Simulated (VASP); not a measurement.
A run of VASP 6.6.1:

File INCAR:

```
SYSTEM = H2CO
ALGO     = Normal         ! electronic algorithm
EDIFF    = 1E-6           ! SCF threshold, eV
ENCUT    = 520            ! plane-wave cutoff, eV
GGA      = PE             ! functional
ISIF     = 2              ! what is computed and relaxed
ISMEAR   = -1             ! smearing method
LASPH    = .TRUE.         ! aspherical terms in the spheres
LCHARG   = .TRUE.         ! write CHGCAR
LELF     = .TRUE.         ! ELF
LREAL    = .FALSE.        ! projectors in reciprocal space
LVHAR    = .TRUE.       
LWAVE    = .FALSE.        ! write WAVECAR
NBANDS   = 30             ! bands
NELM     = 100            ! most SCF steps
PREC     = Accurate       ! precision mode
SIGMA    = 0.02           ! smearing width, eV
```

KPOINTS

```
k-points
0
G
  1 1 1
  0 0 0
```

File POSCAR:

```
H2CO
1.0
    6.4150690000      0.0000000000      0.0000000000
    0.0000000000      6.4150690000      0.0000000000
    0.0000000000      0.0000000000      6.4150690000
O C H
3 3 6
Direct
    0.7389008598      1.1147658739      0.5753796257
    1.0591468307      0.6365481026      0.7164069475
    0.1351037690      0.8046055311      0.2657336967
    0.5759875693      1.1711175671      0.5755666853
    0.9574020170      0.6805538647      0.8610507541
    0.3078220983      0.8270682669      0.2786408065
    0.1972387203      0.0918774217      0.8094690798
    0.2932782173      0.0884479964      0.8890317470
    0.7303740614      0.2985158850      0.0370066168
    0.6542719961      0.3736358876     -0.0126888737
    0.6521675761      0.5083343609      0.3776109033
    0.7090960362      0.6149115465      0.3703623453
```

Potentials or basis: VASP PAW PBE potentials, release 64 (O, C, H).

Command:

```bash
$ cat potpaw_PBE.64/O/POTCAR potpaw_PBE.64/C/POTCAR potpaw_PBE.64/H/POTCAR > POTCAR
$ mpirun -np 1 vasp_gam > vasp.out
```

Hardware: 1 thread of Intel(R) Xeon(R) Platinum 8259CL CPU @ 2.50GHz (Skylake/Cascade Lake) (shared host).

Q: Estimate the wall time of this run.

A: It took 24 s on 1 thread of Intel(R) Xeon(R) Platinum 8259CL CPU @ 2.50GHz (Skylake/Cascade Lake), on a shared host, peak memory 0.3 GiB. Counts: scf iterations 15, k points 1.
